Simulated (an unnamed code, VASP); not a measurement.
## Zn4HO4: VASP beside the unnamed code

```xyz
9
Lattice="5.6099 0.0000 0.0000 0.0000 5.6099 0.0000 0.0000 0.0000 3.2790" Properties=species:S:1:pos:R:3 pbc="T T T"
Zn    1.0189    1.0189    1.6395
Zn    4.5910    4.5910    1.6395
Zn    3.8238    1.7860    0.0000
Zn    1.7860    3.8238    0.0000
O     4.5915    1.0184    1.6395
O     1.0184    4.5915    1.6395
O     3.8233    3.8233    0.0000
O     1.7866    1.7866    0.0000
H     5.6094    3.8897    1.6395
```

Alike in both runs: task single point; functional PBE; k mesh 4 × 4 × 8; occupations gaussian, width 0.05 eV; no spin polarisation.

```csv
,VASP,unnamed code
version,VASP 6.6.1,unnamed code
potentials or method,"VASP PAW PBE potentials, release 64 (Zn, O_h, H_h)","scalar-relativistic, plane waves, PAW"
plane-wave cutoff (eV),1000,420
valence electrons in the cell,73,73
```

|  | VASP | unnamed code | unnamed code less VASP |
| --- | --- | --- | --- |
| gap on the k mesh at the Fermi level (eV) | none | none | - |
| rms of the force components (eV/Å) | 2.601 | 2.561 | -0.0396 |

Atom by atom the forces differ by 0.045 eV/Å (rms over components). A gap of «none» marks a metal or a gap that the smearing closes.

How long it took:

|  | VASP | unnamed code |
| --- | --- | --- |
| wall time | not given | 21 s |
| run on | 1 core | 4 threads |
| processor | Intel Xeon 6975P-C (Granite Rapids) | Arm Neoverse N1 |
| launch command | `mpirun -np 1 vasp_std > vasp.out` | `dft run input.yaml --threads 4 --pin off --max-ram 8192MiB --backend cpu --events-out ev --progress --plain --runs-dir out` |

Each time is that of a single run on a shared host, so it is rough. A run may also have computed things that aren't shown. The unnamed code was a development build.
